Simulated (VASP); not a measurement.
The system is SiNi3.

```xyz
4
Lattice="3.4637 0.0000 0.0000 0.0000 3.4637 0.0000 0.0000 0.0000 3.4637" Properties=species:S:1:pos:R:3 pbc="T T T"
Si    0.0000    0.0000    0.0000
Ni    0.0000    1.7319    1.7319
Ni    1.7319    1.7319    0.0000
Ni    1.7319    0.0000    1.7319
```

```yaml
Program: VASP 6.6.1
Task: relaxation of cell and atoms
Functional: PBE
Potentials_or_basis: VASP PAW PBE potentials, release 64 (Si, Ni)
Cutoff: 600 eV
k_mesh: 6 × 6 × 6
Occupations: gaussian, width 0.1 eV
Spin: no spin polarisation
```

At the start: pressure 8.4 GPa; volume 10.39 Å³/atom.

**Question.** Where does the relaxation end?

**Answer.** Over 3 steps the energy falls by 9.8 meV/atom and the volume is 10.78 Å³/atom (+3.7 %); space group Pm-3m (No. 221, to 0.1 Å) before and after.

The path:
| step | energy change (eV) | largest force (eV/Å) | pressure (GPa) | volume (Å³) |
| --- | --- | --- | --- | --- |
| 1 | 0.0000 | 0.0000 | 8.43 | 41.56 |
| 2 | 0.0080 | 0.0000 | -7.86 | 44.93 |
| 3 | -0.0392 | 0.0000 | -0.03 | 43.11 |

Final structure:
```yaml
crystal:
  lattice:
    - [3.50636, 0.00000, 0.00000]
    - [0.00000, 3.50636, 0.00000]
    - [0.00000, 0.00000, 3.50636]
  atoms:
    - { symbol: Si, position: [0.00000, 0.00000, 0.00000] }
    - { symbol: Ni, position: [0.00000, 0.50000, 0.50000] }
    - { symbol: Ni, position: [0.50000, 0.50000, 0.00000] }
    - { symbol: Ni, position: [0.50000, 0.00000, 0.50000] }
```

Time and hardware: the PBE cell relaxation behind this (4 atoms in its input) needed 37 s (wall time) on one MPI rank of Intel Xeon 8481C. Command: `mpirun -np 1 vasp_std > vasp.out`. The host was shared, so the time is rough.
